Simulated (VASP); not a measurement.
# TeWO in VASP: a series of runs

Aim: see how the results for TeWO move with the level of theory and the settings. Levels: PBE, PBEsol, LDA. Tasks: relaxation of cell and atoms.

Everything below comes from runs of VASP 6.6.1. Logs are shortened: lines on timing, memory, paths and dates and some standing lists are left out, and cuts for length are marked.

**1. The cell of the first run**

The cell holds a slab with vacuum, 3 atoms: a = 3.920 Å, b = 3.920 Å, c = 18.000 Å, α = 90.00°, β = 90.00°, γ = 120.00°.

**2. Relaxation of cell and atoms, PBE**

Input file INCAR:

```
SYSTEM = TeWO
PREC = Accurate
ENCUT = 700
EDIFF = 1E-7
ISMEAR = -1
SIGMA = 0.02
LREAL = .FALSE.
LASPH = .TRUE.
NELM = 120
ALGO = Normal
ISIF = 3
LWAVE = .FALSE.
LCHARG = .FALSE.
LDIPOL = .TRUE.
IDIPOL = 3
DIPOL = 0.5 0.5 0.500
GGA = PE
IBRION = 2
NSW = 80
EDIFFG = -0.005
GGA_COMPAT = .FALSE.
NELMIN = 4
NELMDL = -8
LATTICE_CONSTRAINTS = .TRUE. .TRUE. .FALSE.
```

Input file KPOINTS:

```
regular mesh
0
G
  12 12 1
  0 0 0
```

Input file POSCAR:

```
TeWO
1.0
    3.9195961800      0.0000000000      0.0000000000
   -1.9597980900      3.3944698645      0.0000000000
    0.0000000000      0.0000000000     18.0000000000
W O Te
1 1 1
Direct
    0.0000000000      0.0000000000      0.5000000000
    0.3333333333      0.6666666667      0.5884822768
    0.6666666667      0.3333333333      0.4115177232
```

Potentials or basis: VASP PAW PBE potentials, release 64 (W_sv, O, Te).

On the command line:

```
$ cat potpaw_PBE.64/W_sv/POTCAR potpaw_PBE.64/O/POTCAR potpaw_PBE.64/Te/POTCAR > POTCAR
$ mpirun -np 1 vasp_std > vasp.out
```

OUTCAR:

```text
SYSTEM = TeWO
   PREC = Accurate
   ENCUT = 700
   EDIFF = 1E-7
   ISMEAR = -1
   LREAL = .FALSE.
   LASPH = .TRUE.
   NELM = 120
   ISIF = 3
   GGA = PE
   IBRION = 2
   NSW = 80
   EDIFFG = -0.005
   NELMIN = 4
   NELMDL = -8

 ion  position               nearest neighbor table
   1  0.000  0.000  0.500-   3 2.77   3 2.77   3 2.77
   2  0.333  0.667  0.588-
   3  0.667  0.333  0.412-   1 2.77   1 2.77   1 2.77

  LATTYP: Found a hexagonal cell.
 ALAT       =     3.9195961800
 C/A-ratio  =     4.5923098129

  Lattice vectors:

 A1 = (   3.9195961800,   0.0000000000,   0.0000000000)
 A2 = (  -1.9597980900,   3.3944698645,   0.0000000000)
 A3 = (   0.0000000000,   0.0000000000,  18.0000000000)

Analysis of symmetry for initial positions (statically):
=====================================================================
 Subroutine PRICEL returns:
 Original cell was already a primitive cell.

 Routine SETGRP: Setting up the symmetry group for a
 hexagonal supercell.

 Subroutine GETGRP returns: Found  6 space group operations
 (whereof  6 operations were pure point group operations)
 out of a pool of 24 trial point group operations.

The static configuration has the point symmetry C_3v.

Analysis of symmetry for dynamics (positions and initial velocities):
=====================================================================
 Subroutine PRICEL returns:
 Original cell was already a primitive cell.

 Routine SETGRP: Setting up the symmetry group for a
 hexagonal supercell.

 Subroutine GETGRP returns: Found  6 space group operations
 (whereof  6 operations were pure point group operations)
 out of a pool of 24 trial point group operations.

The dynamic configuration has the point symmetry C_3v.

 Subroutine INISYM returns: Found  6 space group operations
 (whereof  6 operations are pure point group operations),
 and found     1 'primitive' translations

----------------------------------------------------------------------------------------

                                     Primitive cell

  volume of cell :     239.4891

  direct lattice vectors                    reciprocal lattice vectors
     3.919596180  0.000000000  0.000000000     0.255128323  0.147298406  0.000000000
    -1.959798090  3.394469864  0.000000000     0.000000000  0.294596812  0.000000000
     0.000000000  0.000000000 18.000000000     0.000000000  0.000000000  0.055555556

  length of vectors
     3.919596180  3.919596180 18.000000000     0.294596812  0.294596812  0.055555556

  position of ions in fractional coordinates (direct lattice)
     0.000000000  0.000000000  0.500000000
     0.333333333  0.666666667  0.588482277
     0.666666667  0.333333333  0.411517723

  ion indices of the primitive-cell ions
   primitive index   ion index
                 1           1
                 2           2
                 3           3

----------------------------------------------------------------------------------------

 KPOINTS: regular mesh

Automatic generation of k-mesh.
 Grid dimensions read from file:
 generate k-points for:   12   12    1

 Generating k-lattice:

  Cartesian coordinates                     Fractional coordinates (reciprocal lattice)
     0.021260694  0.012274867  0.000000000     0.083333333  0.000000000  0.000000000
     0.000000000  0.024549734  0.000000000     0.000000000  0.083333333  0.000000000
     0.000000000  0.000000000  0.055555556     0.000000000  0.000000000  1.000000000

  Length of vectors
     0.024549734  0.024549734  0.055555556

  Shift w.r.t. Gamma in fractional coordinates (k-lattice)
     0.000000000  0.000000000  0.000000000

 Subroutine IBZKPT returns following result:
 ===========================================

 Found     19 irreducible k-points:

 Following reciprocal coordinates:
            Coordinates               Weight
  0.000000  0.000000  0.000000      1.000000
  0.083333  0.000000  0.000000      6.000000
  0.166667 -0.000000  0.000000      6.000000
  0.250000  0.000000  0.000000      6.000000
  0.333333  0.000000  0.000000      6.000000
  0.416667  0.000000  0.000000      6.000000
[... 11 lines left out ...]
  0.333333  0.250000  0.000000     12.000000
  0.333333  0.333333  0.000000      2.000000
   k-points           NKPTS =     19   k-points in BZ     NKDIM =     19   number of bands    NBANDS=     17
   number of dos      NEDOS =    301   number of ions     NIONS =      3
   total plane-waves  NPLWV = 207360
   dimension x,y,z NGX =    36 NGY =   36 NGZ =  160
   dimension x,y,z NGXF=    72 NGYF=   72 NGZF=  320
   ions per type =               1   1   1
   NGX,Y,Z   is equivalent  to a cutoff of  15.27, 15.27, 14.78 a.u.
   NGXF,Y,Z  is equivalent  to a cutoff of  30.54, 30.54, 29.55 a.u.
 SYSTEM =  TeWO
   PREC   = accura    normal or accurate (medium, high low for compatibility)
   ISTART =      0    job   : 0-new  1-cont  2-samecut
   ICHARG =      2    charge: 1-file 2-atom 10-const
[... 61 lines left out ...]
  --------------------------------------------------------------------------------------
  -------------------------------------------------------------------------------------
  Total       -9.7098750     -9.7098750     -6.6299466      0.0000000      0.0000000     -0.0000000
  in kB      -64.9588658    -64.9588658    -44.3542076      0.0000000      0.0000000     -0.0000000
  external PRESSURE =     -58.0906464 kB  Pullay stress =       0.0000000 kB
[... 92 lines left out ...]
  FREE ENERGIE OF THE ION-ELECTRON SYSTEM (eV)
  ---------------------------------------------------
  free  energy   TOTEN  =       -21.8756634652 eV

  energy  without entropy=      -21.8752055086  energy(sigma->0) =      -21.87543449

 E-fermi :   0.3134     XC(G=0):  -4.3165

 val. band max:        0.1584071519   @ k =   0.3333   0.3333   0.0000
 cond. band min:       0.4682862040   @ k =   0.3333   0.3333   0.0000
 fundamental gap:      0.3098790521
 Fermi energy:         0.3133924424

 k-point     1 :       0.0000    0.0000    0.0000
  band No.  band energies     occupation
      1     -74.6618      2.00000
      2     -38.9848      2.00000
      3     -38.7532      2.00000
      4     -38.7532      2.00000
      5     -19.9659      2.00000
      6     -15.0851      2.00000
[... 9 lines left out ...]
     16       2.6732      0.00000
     17       3.9587      0.00000
[... 343 lines left out ...]
      1     -74.6318      2.00000
      2     -39.1290      2.00000
      3     -39.0663      2.00000
      4     -38.8724      2.00000
      5     -19.3977      2.00000
      6     -11.0777      2.00000
[... 9 lines left out ...]
     16       3.7860      0.00000
     17       5.7907      0.00000

 dipolmoment           0.000000      0.000000     -0.005911 electrons x Angstroem

[... ionic steps 4 to 14 ...]

--------------------------------------- Ionic step       15  -------------------------------------------

 number of electron      25.9999998 magnetization

------------------------ aborting loop because EDIFF is reached ----------------------------------------

  FORCE on cell =-STRESS in cart. coord.  units (eV):
  Direction    XX          YY          ZZ          XY          YZ          ZX
  --------------------------------------------------------------------------------------
  -------------------------------------------------------------------------------------
  Total       -0.0013296     -0.0013296     -0.0318721      0.0000000      0.0000000     -0.0000000
  in kB       -0.0133545     -0.0133545     -0.3201284      0.0000000      0.0000000     -0.0000000
  external PRESSURE =      -0.1156125 kB  Pullay stress =       0.0000000 kB
[... 59 lines left out ...]
  energy  without entropy=      -22.4943456579  energy(sigma->0) =      -22.49439316

--------------------------------------- Ionic step       17  -------------------------------------------

 number of electron      25.9999998 magnetization

 dipolmoment           0.000000      0.000000      0.095309 electrons x Angstroem

 Free energy of the ion-electron system (eV)
  ---------------------------------------------------
  ext. energy  EPLUGINS =         0.00000000
  ---------------------------------------------------
  free energy    TOTEN  =       -22.49444352 eV

  energy without entropy =      -22.49435120  energy(sigma->0) =      -22.49439736

 E-fermi :  -0.0908     XC(G=0):  -4.2472

 val. band max:       -0.1891594950   @ k =   0.3333   0.3333   0.0000
 cond. band min:      -0.0055998908   @ k =   0.3333   0.3333   0.0000
 fundamental gap:      0.1835596041
 Fermi energy:        -0.0908305067

 k-point     1 :       0.0000    0.0000    0.0000
  band No.  band energies     occupation
      1     -75.1674      2.00000
      2     -39.3778      2.00000
      3     -39.2359      2.00000
      4     -39.2359      2.00000
      5     -19.8223      2.00000
      6     -14.6986      2.00000
[... 9 lines left out ...]
     16       2.1595      0.00000
     17       3.4033      0.00000
[... 345 lines left out ...]
      3     -39.4455      2.00000
      4     -39.3085      2.00000
      5     -19.3676      2.00000
      6     -11.1759      2.00000
[... 9 lines left out ...]
     16       2.9301      0.00000
     17       4.5110      0.00000

------------------------ aborting loop because EDIFF is reached ----------------------------------------

 vacuum level on the upper side and lower side of the slab       (xc-potential included)         0.850        -1.050

  FORCE on cell =-STRESS in cart. coord.  units (eV):
  Direction    XX          YY          ZZ          XY          YZ          ZX
  --------------------------------------------------------------------------------------
  -------------------------------------------------------------------------------------
  Total        0.0009682      0.0009682     -0.0261082      0.0000000      0.0000000      0.0000000
  in kB        0.0097258      0.0097258     -0.2622677      0.0000000      0.0000000      0.0000000
  external PRESSURE =      -0.0809387 kB  Pullay stress =       0.0000000 kB

 VOLUME and BASIS-vectors are now :
 -----------------------------------------------------------------------------
  energy-cutoff  :      700.00
  volume of cell :      159.49
      direct lattice vectors                 reciprocal lattice vectors
     3.198671042 -0.000000000  0.000000000     0.312629835  0.180496919  0.000000000
    -1.599335521  2.770130381  0.000000000     0.000000000  0.360993839  0.000000000
     0.000000000  0.000000000 18.000000000     0.000000000  0.000000000  0.055555556
[... 9 lines left out ...]
  FREE ENERGIE OF THE ION-ELECTRON SYSTEM (eV)
  ---------------------------------------------------
  free  energy   TOTEN  =       -22.4944435222 eV

  energy  without entropy=      -22.4943511951  energy(sigma->0) =      -22.49439736

 reached required accuracy - stopping structural energy minimisation

 vacuum level on the upper side and lower side of the slab         5.188         3.239
```

Run time: 27 min. Hardware: 1 thread of AMD EPYC 9R45 (Zen 5), shared host; peak memory 0.6 GiB.

Results:

- Free energy: -22.4944 eV
- Relaxed cell: a = 3.199 Å, b = 3.199 Å, c = 18.000 Å, α = 90.00°, β = 90.00°, γ = 120.00°
- Space group after relaxing (to 0.1 Å): P3m1 (No. 156)
- Band gap on the k mesh: 0.18 eV

Forces in eV/Å, atoms in the order of the input:
```
W    0.000  0.000  0.003
O    0.000  0.000 -0.003
Te   0.000  0.000  0.000
```

Final structure:
```
W O Te
1.0
     3.19867    0.00000    0.00000
    -1.59934    2.77013    0.00000
     0.00000    0.00000   18.00000
W O Te
1 1 1
Direct
  0.00000 0.00000 0.51884
  0.33333 0.66667 0.57519
  0.66667 0.33333 0.40597
```

Levels at points of the mesh, in eV from the valence-band top:
| k point | band 11 | band 12 | band 13 | band 14 | band 15 | band 16 |
| --- | --- | --- | --- | --- | --- | --- |
| (0.00, 0.00, 0.00) | -0.32 | -0.32 | -0.01 | 1.05 | 1.05 | 2.35 |
| (0.50, 0.00, 0.00) | -3.72 | -1.22 | -1.00 | 0.85 | 1.91 | 3.16 |

Caveat: the volume moved by over 15 % at a fixed basis, so the end points are rough; the relaxation moved the vacuum too, so the length across it says nothing of the material; spin-orbit coupling is left out, which moves the levels of the heavy elements.

**3. Relaxation of cell and atoms, PBEsol**

This run uses another cell than the first one.

Input file INCAR:

```
PREC     = Accurate       # precision mode
ENCUT    = 700            # plane-wave cutoff, eV
EDIFF    = 1E-7           # SCF threshold, eV
ISMEAR   = -1             # smearing method
SIGMA    = 0.02           # smearing width, eV
LREAL    = F              # projectors in reciprocal space
LASPH    = T              # aspherical terms in the spheres
NELM     = 120            # most SCF steps
ALGO     = Normal         # electronic algorithm
ISIF     = 3              # what is computed and relaxed
LWAVE    = F              # write WAVECAR
LCHARG   = F              # write CHGCAR
LDIPOL   = T            
IDIPOL   = 3            
DIPOL    = 0.5 0.5 0.298
GGA      = PS             # functional
IBRION   = 2              # ionic algorithm
NSW      = 80             # ionic steps
EDIFFG   = -0.005         # ionic threshold
GGA_COMPAT= F            
NELMIN   = 4            
NELMDL   = -8           
LATTICE_CONSTRAINTS= .TRUE. .TRUE. .FALSE.
```

Input file KPOINTS:

```
Automatic mesh
0
Gamma
  12 12 1
```

Input file POSCAR:

```
TeWO
1.0
    3.1952660704      0.0000000000      0.0000000000
   -1.5976330352      2.7671815888      0.0000000000
    0.0000000000      0.0000000000     30.1707239296
W O Te
1 1 1
Direct
    0.0000000000      0.0000000000      0.3096119157
    0.3333333333      0.6666666667      0.3430549478
    0.6666666667      0.3333333333      0.2422404003
```

Potentials or basis: VASP PAW PBE potentials, release 64 (W_sv, O, Te).

On the command line:

```
$ cat potpaw_PBE.64/W_sv/POTCAR potpaw_PBE.64/O/POTCAR potpaw_PBE.64/Te/POTCAR > POTCAR
$ mpirun -np 1 vasp_std > vasp.out
```

Wall time 17 min (1 thread of AMD EPYC 9R45 (Zen 5), shared host); peak memory 0.62 GiB.

Results (log left out):

```yaml
Free_energy: -24.0807 eV
Relaxed_cell: a = 3.147 Å, b = 3.147 Å, c = 30.171 Å, α = 90.00°, β = 90.00°, γ = 120.00°
Space_group_after_relaxing_to_0.1_Å: P3m1 (No. 156)
Energy_gained_by_relaxing: 8.0 meV/atom
Ionic_steps: 10
Largest_force_after_relaxing: 0.005 eV/Å
Band_gap_on_the_k_mesh: 0.29 eV (least direct gap 0.36 eV)
```

Forces on the atoms (eV/Å):
```
W    0.000  0.000 -0.004
O    0.000  0.000 -0.001
Te   0.000  0.000  0.005
```

Step by step:
```tsv
step	energy change (eV)	largest force (eV/Å)	pressure (GPa)	volume (Å³)
1	0.0000	0.3496	-0.89	266.77
2	0.0201	0.8295	1.39	252.52
3	-0.0223	0.1511	0.00	260.64
4	-0.0223	0.1558	0.02	260.52
5	-0.0232	0.1057	0.03	259.97
6	-0.0232	0.0974	0.03	260.01
7	-0.0237	0.0563	0.00	259.65
8	-0.0240	0.0179	-0.04	259.07
9	-0.0239	0.0350	0.05	258.27
10	-0.0241	0.0047	-0.01	258.81
```

Final structure:
```
W O Te
1.0
     3.14725    0.00000    0.00000
    -1.57363    2.72560    0.00000
     0.00000    0.00000   30.17072
W O Te
1 1 1
Cartesian
  0.0000 0.0000 9.3347
  0.0000 1.8171 10.3598
  1.5736 0.9085 7.3055
```

Levels at points of the mesh, in eV from the valence-band top:
```csv
k point,band 10,band 11,band 12,band 13,band 14,band 15,band 16,band 17
"(0.00, 0.00, 0.00)",-4.81,-0.26,-0.26,-0.02,1.26,1.26,2.47,3.61
"(0.50, 0.00, 0.00)",-5.00,-3.72,-1.07,-1.05,0.90,2.17,3.36,3.96
```

Caveat: the relaxation moved the vacuum too, so the length across it says nothing of the material; the PAW data sets were made with another functional, which shifts forces and pressure a little; spin-orbit coupling is left out, which moves the levels of the heavy elements.

**4. Relaxation of cell and atoms, LDA**

This run uses another cell than the first one.

Input file INCAR:

```
PREC = Accurate ; ENCUT = 700
EDIFF = 1E-7 ; ISMEAR = -1
SIGMA = 0.02 ; LREAL = False
LASPH = True ; NELM = 120
ALGO = Normal ; ISIF = 3
LWAVE = False ; LCHARG = False
LDIPOL = True ; IDIPOL = 3
DIPOL = 0.5 0.5 0.298 ; IBRION = 2
NSW = 80 ; EDIFFG = -0.005
GGA_COMPAT = False ; NELMIN = 4
NELMDL = -8 ; LATTICE_CONSTRAINTS = .TRUE. .TRUE. .FALSE.
```

Input file KPOINTS:

```
regular mesh
0
Gamma
  12 12 1
```

POSCAR is that of step 3.

Potentials or basis: VASP PAW LDA potentials, release 64 (W_sv, O, Te).

On the command line:

```
$ cat potpaw_LDA.64/W_sv/POTCAR potpaw_LDA.64/O/POTCAR potpaw_LDA.64/Te/POTCAR > POTCAR
$ mpirun -np 1 vasp_std > vasp.out
```

Wall time 11 min (1 thread of AMD EPYC 9R45 (Zen 5), shared host); peak memory 0.47 GiB.

Results (log left out):

| Property | Result |
| --- | --- |
| Free energy | -25.1472 eV |
| Relaxed cell | a = 3.136 Å, b = 3.136 Å, c = 30.171 Å, α = 90.00°, β = 90.00°, γ = 120.00° |
| Space group after relaxing (to 0.1 Å) | P3m1 (No. 156) |
| Energy gained by relaxing | 18.6 meV/atom |
| Ionic steps | 8 |
| Largest force after relaxing | 0.003 eV/Å |
| Band gap on the k mesh | 0.25 eV (least direct gap 0.30 eV) |

Forces in eV/Å, atoms in the order of the input:
```
W    0.000  0.000  0.001
O    0.000  0.000 -0.003
Te   0.000  0.000  0.002
```

Step by step:
```csv
step,energy change (eV),largest force (eV/Å),pressure (GPa),volume (Å³)
1,0.0000,0.6909,-1.42,266.77
2,0.0740,1.4641,2.52,244.83
3,-0.0549,0.1720,-0.06,257.76
4,-0.0549,0.1788,-0.03,257.58
5,-0.0554,0.0839,0.01,257.25
6,-0.0556,0.0198,0.00,257.35
7,-0.0556,0.0144,-0.01,257.26
8,-0.0557,0.0034,-0.02,257.00
```

Final structure:
```
W O Te
1.0
     3.13624    0.00000    0.00000
    -1.56812    2.71606    0.00000
     0.00000    0.00000   30.17072
W O Te
1 1 1
Direct
  0.00000 0.00000 0.30951
  0.33333 0.66667 0.34279
  0.66667 0.33333 0.24260
```

Levels at points of the mesh, in eV from the valence-band top:
```csv
k point,band 10,band 11,band 12,band 13,band 14,band 15,band 16,band 17
"(0.00, 0.00, 0.00)",-4.88,-0.30,-0.30,-0.01,1.27,1.27,2.47,3.77
"(0.50, 0.00, 0.00)",-5.08,-3.74,-1.10,-1.03,0.88,2.14,3.36,3.99
```

Caveat: the relaxation moved the vacuum too, so the length across it says nothing of the material; spin-orbit coupling is left out, which moves the levels of the heavy elements.

**5. Overview**

```tsv
level	potentials or basis	cell	gap on the mesh (eV)	relaxed volume (Å³/atom)
PBE	VASP PAW PBE potentials, release 64 (W_sv, O, Te)	relaxed from a = 3.920, b = 3.920, c = 18.000 Å, angles 90.0, 90.0, 120.0°, 3 atoms, atomic positions A	0.18	53.16
PBEsol	VASP PAW PBE potentials, release 64 (W_sv, O, Te)	relaxed from a = 3.195, b = 3.195, c = 30.171 Å, angles 90.0, 90.0, 120.0°, 3 atoms, atomic positions B	0.29	86.27
LDA	VASP PAW LDA potentials, release 64 (W_sv, O, Te)	relaxed from a = 3.195, b = 3.195, c = 30.171 Å, angles 90.0, 90.0, 120.0°, 3 atoms, atomic positions B	0.25	85.67
```

Alike in all rows: task relaxation of cell and atoms; no spin polarisation; k mesh 12 × 12 × 1; cutoff (eV) 700; smearing fermi-dirac 0.02 eV.

Caveats: the relaxation moved the vacuum too, so the length across it says nothing of the material; spin-orbit coupling is left out, which moves the levels of the heavy elements; the volume moved by over 15 % at a fixed basis, so the end points are rough (at least some runs); the PAW data sets were made with another functional, which shifts forces and pressure a little (at least some runs).

Total energies depend on the potentials used, so only differences within one code and one set of settings carry meaning.
